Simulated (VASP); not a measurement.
# Al2P (P1) in VASP: single point with PBE

Aim: the single point of Al2P with PBE.

Everything below comes from runs of VASP 6.6.1. Logs are shortened: lines on timing, memory, paths and dates and some standing lists are left out, and cuts for length are marked.

## Step 1: The cell of the first run

The typed cell holds 3 atoms: a = 3.840 Å, b = 3.812 Å, c = 5.250 Å, α = 89.88°, β = 84.72°, γ = 89.37°.

## Step 2: Single point, PBE, collinear spin, zero start

The input, POSCAR:

```
Al2P
1.0
   -2.6976500000      0.1740210000      2.7271360000
    2.6803550000      0.0034810000      2.7098400000
   -0.1705400000      5.2446340000      0.1775020000
Al P
2 1
Direct
    0.9512530000      0.9865020000      0.9756940000
    0.5098200000      0.4207520000      0.4572740000
    0.0560030000      0.5281320000      0.2378550000
```

The input, INCAR.step1:

```
SYSTEM = Al2P
PREC = Accurate ; ENCUT = 400
EDIFF = 1E-6 ; ISMEAR = 0
SIGMA = 0.1947 ; LREAL = .False.
LASPH = .True. ; NELM = 200
ALGO = Normal ; ISIF = 2
LWAVE = .False. ; LCHARG = .True.
ISPIN = 2 ; MAGMOM = 0 0 0
GGA = PE ; NBANDS = 16
GGA_COMPAT = .False. ; NEDOS = 2001
LORBIT = 11
```

The input, KPOINTS.step1:

```
Automatic mesh
0
Gamma
  5 5 4
  0 0 0.5
```

The input, INCAR.step2:

```
SYSTEM = Al2P
PREC = Accurate ; ENCUT = 400
EDIFF = 1E-6 ; ISMEAR = -5
SIGMA = 0.1947 ; LREAL = .False.
LASPH = .True. ; NELM = 200
ALGO = Normal ; ISIF = 2
LWAVE = .False. ; LCHARG = .False.
ISPIN = 2 ; MAGMOM = 0 0 0
LORBIT = 11 ; GGA = PE
NBANDS = 16 ; NEDOS = 1001
ICHARG = 11 ; GGA_COMPAT = .False.
```

The input, KPOINTS.step2:

```
regular mesh
0
Gamma
  8 8 6
  0 0 0
```

Potentials or basis: VASP PAW PBE potentials, release 64 (Al, P).

Launch:

```sh
cat potpaw_PBE.64/Al/POTCAR potpaw_PBE.64/P/POTCAR > POTCAR
cp INCAR.step1 INCAR
cp KPOINTS.step1 KPOINTS
mpirun -np 1 vasp_std > vasp.out
cp INCAR.step2 INCAR
cp KPOINTS.step2 KPOINTS
mpirun -np 1 vasp_std > vasp.out
```

OUTCAR:

```text
SYSTEM = Al2P
   PREC = Accurate
   ENCUT = 400
   EDIFF = 1E-6
   ISMEAR = -5
   LREAL = .False.
   LASPH = .True.
   NELM = 200
   ISIF = 2
   ISPIN = 2
   LORBIT = 11
   GGA = PE
   ICHARG = 11

 ion  position               nearest neighbor table
   1  0.951  0.987  0.976-   3 2.28   3 2.54   2 3.34
   2  0.510  0.421  0.457-   3 2.21   3 2.34   1 3.34
   3  0.056  0.528  0.238-   2 2.21   1 2.28   2 2.34   1 2.54

  LATTYP: Found a triclinic cell.
 ALAT       =     3.8399048938
 B/A-ratio  =     1.3673274284
 C/A-ratio  =     0.9926032426
 COS(alpha) =     0.0021062852
 COS(beta)  =     0.0109353955
 COS(gamma) =     0.0920985976

  Lattice vectors:

 A1 = (   2.6976500000,  -0.1740210000,  -2.7271360000)
 A2 = (   0.1705400000,  -5.2446340000,  -0.1775020000)
 A3 = (  -2.6803550000,  -0.0034810000,  -2.7098400000)

Analysis of symmetry for initial positions (statically):
=====================================================================
 Subroutine PRICEL returns:
 Original cell was already a primitive cell.

 Routine SETGRP: Setting up the symmetry group for a
 triclinic supercell.

 Subroutine GETGRP returns: Found  1 space group operations
 (whereof  1 operations were pure point group operations)
 out of a pool of  2 trial point group operations.

The static configuration has the point symmetry C_1 .

Analysis of symmetry for dynamics (positions and initial velocities):
=====================================================================
 Subroutine PRICEL returns:
 Original cell was already a primitive cell.

 Routine SETGRP: Setting up the symmetry group for a
 triclinic supercell.

 Subroutine GETGRP returns: Found  1 space group operations
 (whereof  1 operations were pure point group operations)
 out of a pool of  2 trial point group operations.

The dynamic configuration has the point symmetry C_1 .

Analysis of structural, dynamic, and magnetic symmetry:
=====================================================================
 Subroutine PRICEL returns:
 Original cell was already a primitive cell.

 Routine SETGRP: Setting up the symmetry group for a
 triclinic supercell.

 Subroutine GETGRP returns: Found  1 space group operations
 (whereof  1 operations were pure point group operations)
 out of a pool of  2 trial point group operations.

The overall configuration has the point symmetry C_1 .

 Subroutine INISYM returns: Found  1 space group operations
 (whereof  1 operations are pure point group operations),
 and found     1 'primitive' translations

----------------------------------------------------------------------------------------

                                     Primitive cell

  volume of cell :      76.5127

  direct lattice vectors                    reciprocal lattice vectors
    -2.697650000  0.174021000  2.727136000    -0.185740367 -0.012258151  0.183735125
     2.680355000  0.003481000  2.709840000     0.186530301 -0.000179741  0.184524991
    -0.170540000  5.244634000  0.177502000     0.006039204  0.191077929 -0.006218947

  length of vectors
     3.839904894  3.811502049  5.250407284     0.261549885  0.262379606  0.191274468

  position of ions in fractional coordinates (direct lattice)
     0.951253000  0.986502000  0.975694000
     0.509820000  0.420752000  0.457274000
     0.056003000  0.528132000  0.237855000

  ion indices of the primitive-cell ions
   primitive index   ion index
                 1           1
                 2           2
                 3           3

----------------------------------------------------------------------------------------

 KPOINTS: regular mesh

Automatic generation of k-mesh.
 Grid dimensions read from file:
 generate k-points for:    8    8    6

 Generating k-lattice:

  Cartesian coordinates                     Fractional coordinates (reciprocal lattice)
    -0.023217546 -0.001532269  0.022966891     0.125000000  0.000000000  0.000000000
     0.023316288 -0.000022468  0.023065624     0.000000000  0.125000000 -0.000000000
     0.001006534  0.031846321 -0.001036491     0.000000000 -0.000000000  0.166666667

  Length of vectors
     0.032693736  0.032797451  0.031879078

  Shift w.r.t. Gamma in fractional coordinates (k-lattice)
     0.000000000  0.000000000  0.000000000

 TETIRR: Found   1152 inequivalent tetrahedra from     2304

 Subroutine IBZKPT returns following result:
 ===========================================

 Found    196 irreducible k-points:

 Following reciprocal coordinates:
            Coordinates               Weight
  0.000000  0.000000  0.000000      1.000000
  0.125000  0.000000  0.000000      2.000000
  0.250000  0.000000  0.000000      2.000000
  0.375000  0.000000  0.000000      2.000000
  0.500000  0.000000  0.000000      1.000000
  0.000000  0.125000  0.000000      2.000000
[... 16 lines left out ...]
  0.125000  0.375000 -0.000000      2.000000
  0.250000  0.375000  0.000000      2.000000
 [... further k-points ...]
   k-points           NKPTS =    196   k-points in BZ     NKDIM =    196   number of bands    NBANDS=     16
   number of dos      NEDOS =   1001   number of ions     NIONS =      3
   total plane-waves  NPLWV =  28224
   dimension x,y,z NGX =    28 NGY =   28 NGZ =   36
   dimension x,y,z NGXF=    56 NGYF=   56 NGZF=   72
   ions per type =               2   1
   NGX,Y,Z   is equivalent  to a cutoff of  12.12, 12.21, 11.40 a.u.
   NGXF,Y,Z  is equivalent  to a cutoff of  24.24, 24.43, 22.80 a.u.
 SYSTEM =  Al2P
   PREC   = accura    normal or accurate (medium, high low for compatibility)
   ISTART =      0    job   : 0-new  1-cont  2-samecut
   ICHARG =     11    charge: 1-file 2-atom 10-const
   ISPIN  =      2    spin polarized calculation?
   LNONCOLLINEAR =      F non collinear calculations
   LSORBIT =      F    spin-orbit coupling
   LASPH  =      T    aspherical Exc in radial PAW
   ENCUT  =  400.0 eV  29.40 Ry    5.42 a.u.   6.26  6.22  8.56*2*pi/ulx,y,z
   NELM   =    200;   NELMIN=  2; NELMDL=  0     # of ELM steps
   EDIFF  = 0.1E-05   stopping-criterion for ELM
   LREAL  =      F    real-space projection
   EDIFFG = 0.1E-04   stopping-criterion for IOM
   NSW    =      0    number of steps for IOM
[... 5 lines left out ...]
   TEBEG  =    0.0;   TEEND  =   0.0 temperature during run
   PSTRESS=    0.0 pullay stress
   NELECT =      11.0000    total number of electrons
   NUPDOWN=      -1.0000    fix difference up-down
   EMIN   =  10.00;   EMAX   =-10.00  energy-range for DOS
   EFERMI =   0.00;   METHOD = LEGACY
   ISMEAR =    -5;   SIGMA  =   0.19  broadening in eV -4-tet -1-fermi 0-gaus
   EFERMI_NEDOS =   21; number of points for ismear=-14 and -15
   IALGO  =     38    algorithm
   IMIX   =      4    mixing-type and parameters
     AMIX     =   0.40;   BMIX     =  1.00
     AMIX_MAG =   1.60;   BMIX_MAG =  1.00
  volume/ion in A,a.u.               =      25.50       172.11
  Fermi-wavevector in a.u.,A,eV,Ry     =   0.857619  1.620665 10.007231  0.735511
  Thomas-Fermi vector in A             =   1.974700
   LORBIT       =     11    0 simple, 1 ext, 2 COOP (PROOUT), +10 PAW based schemes
   GGA     = PE    functional components
   LHFCALC =     F    Hartree Fock is set to
   AEXX    =    0.0000 exact exchange contribution
   IVDW    =     0    specifies the selected vdW correction
   LEPSILON=     F    determine dielectric tensor
   LRPA    =     F    only Hartree local field effects (RPA)
 spin polarized calculation
 Fermi weights with tetrahedron method with Bloechl corrections
  energy-cutoff  :      400.00
  volume of cell :       76.51
 maximum number of plane-waves:      1408
 NGX is ok and might be reduce to    28

 number of electron      11.0000000 magnetization       0.0000001

 Free energy of the ion-electron system (eV)
  ---------------------------------------------------
  ext. energy  EPLUGINS =         0.00000000
  ---------------------------------------------------
  free energy    TOTEN  =       -11.60744479 eV

  energy without entropy =      -11.60744479  energy(sigma->0) =      -11.60744479

 E-fermi :   4.0290     XC(G=0):  -8.4905

 val. band max:        4.1149664471   @ k =  -0.1250   0.3750   0.0000
 cond. band min:       3.8973859034   @ k =   0.2500   0.5000   0.0000
 fundamental gap:     -0.2175805436
 Fermi energy:         4.0289981671

 spin component 1

 k-point     1 :       0.0000    0.0000    0.0000
  band No.  band energies     occupation
      1      -8.2817      1.00000
      2      -1.3669      1.00000
      3       0.2535      1.00000
      4       0.9650      1.00000
      5       1.4928      1.00000
      6       4.4151      0.00000
[... 8 lines left out ...]
     15      12.7888      0.00000
     16      13.4258      0.00000

 k-point     2 :       0.1250    0.0000    0.0000
  band No.  band energies     occupation
      1      -8.1837      1.00000
      2      -1.3564      1.00000
      3      -0.2066      1.00000
      4       0.9172      1.00000
      5       1.5713      1.00000
      6       4.9450     -0.00595
[... 8 lines left out ...]
     15      12.7876      0.00000
     16      13.4675      0.00000

 k-point     3 :       0.2500    0.0000    0.0000
  band No.  band energies     occupation
      1      -7.9176      1.00000
      2      -1.8449      1.00000
      3      -0.6588      1.00000
      4       1.2640      1.00000
      5       1.7876      1.00000
      6       4.7031      0.03530
[... 8 lines left out ...]
     15      12.3632      0.00000
     16      13.9765      0.00000
[... 362 lines left out ...]
 k-point    23 :       0.1250    0.3750   -0.0000
  band No.  band energies     occupation
      1      -7.5563      1.00000
      2      -2.3394      1.00000
      3      -0.3291      1.00000
      4       0.7791      1.00000
      5       2.3130      1.00000
      6       4.1223      0.41598
[... 8 lines left out ...]
     15      12.4323      0.00000
     16      13.8066      0.00000

 k-point    24 :       0.2500    0.3750    0.0000
  band No.  band energies     occupation
      1      -7.3075      1.00000
      2      -2.0286      1.00000
      3      -1.0594      1.00000
      4       0.5032      1.00000
      5       2.6354      1.00000
      6       3.8588      0.78041
[... 8 lines left out ...]
     15      13.4066      0.00000
     16      14.4020      0.00000

 [... further k-points ...]

 spin component 2

 k-point     1 :       0.0000    0.0000    0.0000
  band No.  band energies     occupation
      1      -8.2817      1.00000
      2      -1.3669      1.00000
      3       0.2535      1.00000
      4       0.9650      1.00000
      5       1.4928      1.00000
      6       4.4151      0.00000
[... 8 lines left out ...]
     15      12.7888      0.00000
     16      13.4258      0.00000

 k-point     2 :       0.1250    0.0000    0.0000
  band No.  band energies     occupation
      1      -8.1837      1.00000
      2      -1.3564      1.00000
      3      -0.2066      1.00000
      4       0.9172      1.00000
      5       1.5713      1.00000
      6       4.9450     -0.00595
[... 8 lines left out ...]
     15      12.7876      0.00000
     16      13.4675      0.00000

 k-point     3 :       0.2500    0.0000    0.0000
  band No.  band energies     occupation
      1      -7.9176      1.00000
      2      -1.8449      1.00000
      3      -0.6588      1.00000
      4       1.2640      1.00000
      5       1.7876      1.00000
      6       4.7031      0.03530
[... 8 lines left out ...]
     15      12.3632      0.00000
     16      13.9766      0.00000
[... 362 lines left out ...]
 k-point    23 :       0.1250    0.3750   -0.0000
  band No.  band energies     occupation
      1      -7.5563      1.00000
      2      -2.3394      1.00000
      3      -0.3291      1.00000
      4       0.7791      1.00000
      5       2.3130      1.00000
      6       4.1223      0.41598
[... 8 lines left out ...]
     15      12.4323      0.00000
     16      13.8065      0.00000

 k-point    24 :       0.2500    0.3750    0.0000
  band No.  band energies     occupation
      1      -7.3075      1.00000
      2      -2.0286      1.00000
      3      -1.0594      1.00000
      4       0.5032      1.00000
      5       2.6354      1.00000
      6       3.8588      0.78041
[... 8 lines left out ...]
     15      13.4066      0.00000
     16      14.4020      0.00000

 [... further k-points ...]

------------------------ aborting loop because EDIFF is reached ----------------------------------------

  FORCE on cell =-STRESS in cart. coord.  units (eV):
  Direction    XX          YY          ZZ          XY          YZ          ZX
  --------------------------------------------------------------------------------------
  -------------------------------------------------------------------------------------
  Total        0.4550814     -0.0166188     -1.4814485     -2.1752212     -0.0986450     -0.5867592
  in kB        9.5294104     -0.3479974    -31.0215505    -45.5491592     -2.0656265    -12.2867454
  external PRESSURE =      -7.2800458 kB  Pullay stress =       0.0000000 kB

 VOLUME and BASIS-vectors are now :
 -----------------------------------------------------------------------------
  energy-cutoff  :      400.00
  volume of cell :       76.51
      direct lattice vectors                 reciprocal lattice vectors
    -2.697650000  0.174021000  2.727136000    -0.185740367 -0.012258151  0.183735125
     2.680355000  0.003481000  2.709840000     0.186530301 -0.000179741  0.184524991
    -0.170540000  5.244634000  0.177502000     0.006039204  0.191077929 -0.006218947

 POSITION                                       TOTAL-FORCE (eV/Angst)
 -----------------------------------------------------------------------------------
     -0.08837      5.28613      5.44065         0.837137     -1.179309      0.872742
     -0.32553      2.48842      2.61169        -0.946577      1.900662      0.226361
      1.22394      1.25905      1.62610         0.109441     -0.721352     -1.099103
 -----------------------------------------------------------------------------------
    total drift:                               -0.002121     -0.003065      0.012858

  FREE ENERGIE OF THE ION-ELECTRON SYSTEM (eV)
  ---------------------------------------------------
  free  energy   TOTEN  =       -11.6074447859 eV

  energy  without entropy=      -11.6074447859  energy(sigma->0) =      -11.60744479

 total charge

# of ion       s       p       d       tot
------------------------------------------
    1        0.479   0.265   0.000   0.744
    2        0.455   0.308   0.000   0.762
    3        1.037   1.549   0.000   2.585
--------------------------------------------------
tot          1.970   2.122   0.000   4.092

 magnetization (x)

# of ion       s       p       d       tot
------------------------------------------
    1       -0.000   0.000   0.000  -0.000
    2       -0.000  -0.000   0.000  -0.000
    3        0.000   0.000   0.000   0.000
--------------------------------------------------
tot         -0.000   0.000   0.000  -0.000
```

Wall time 3.6 min (1 thread of Intel Xeon 8259CL, shared host); peak memory 0.35 GiB.

Results:

| Quantity | Value |
| --- | --- |
| Net moment | 0.00 μB per cell |
| Valence electrons inside the program's atomic spheres | Al 0.74, 0.76; P 2.58 |

Levels at points of the mesh, in eV from the Fermi level:
Spin up:
```csv
k point,band 2,band 3,band 4,band 5,band 6,band 7,band 8,band 9
"(0.00, 0.00, 0.00)",-5.40,-3.78,-3.06,-2.54,0.39,1.53,2.81,4.46
"(0.50, 0.00, 0.00)",-7.17,-4.30,-2.03,-1.57,-0.72,0.27,2.49,3.15
"(0.00, 0.50, 0.00)",-6.84,-4.11,-2.59,-1.11,-0.88,0.05,2.12,3.05
"(0.50, 0.50, 0.00)",-6.20,-5.77,-3.15,-2.27,0.32,0.57,1.70,2.34
"(0.00, 0.00, 0.50)",-6.75,-3.11,-2.58,-0.64,-0.22,1.66,2.44,3.20
"(0.50, 0.00, 0.50)",-7.02,-5.10,-2.81,-1.97,0.98,2.25,2.75,3.57
"(0.00, 0.50, 0.50)",-6.58,-5.00,-3.00,-2.61,1.55,2.05,2.56,3.93
"(0.50, 0.50, 0.50)",-6.11,-5.60,-3.68,-1.82,-0.94,-0.55,0.10,4.46
```
Spin down:
| k point | band 3 | band 4 | band 5 | band 6 | band 7 | band 8 |
| --- | --- | --- | --- | --- | --- | --- |
| (0.00, 0.00, 0.00) | -3.78 | -3.06 | -2.54 | 0.39 | 1.53 | 2.81 |
| (0.50, 0.00, 0.00) | -4.30 | -2.03 | -1.57 | -0.72 | 0.27 | 2.49 |
| (0.00, 0.50, 0.00) | -4.11 | -2.59 | -1.11 | -0.88 | 0.05 | 2.12 |
| (0.50, 0.50, 0.00) | -5.77 | -3.15 | -2.27 | 0.32 | 0.57 | 1.70 |
| (0.00, 0.00, 0.50) | -3.11 | -2.58 | -0.64 | -0.22 | 1.66 | 2.44 |
| (0.50, 0.00, 0.50) | -5.10 | -2.81 | -1.97 | 0.98 | 2.25 | 2.75 |
| (0.00, 0.50, 0.50) | -5.00 | -3.00 | -2.61 | 1.55 | 2.05 | 2.56 |
| (0.50, 0.50, 0.50) | -5.60 | -3.68 | -1.82 | -0.94 | -0.55 | 0.10 |

Caveat: no moment was typed at the start, so none could form.
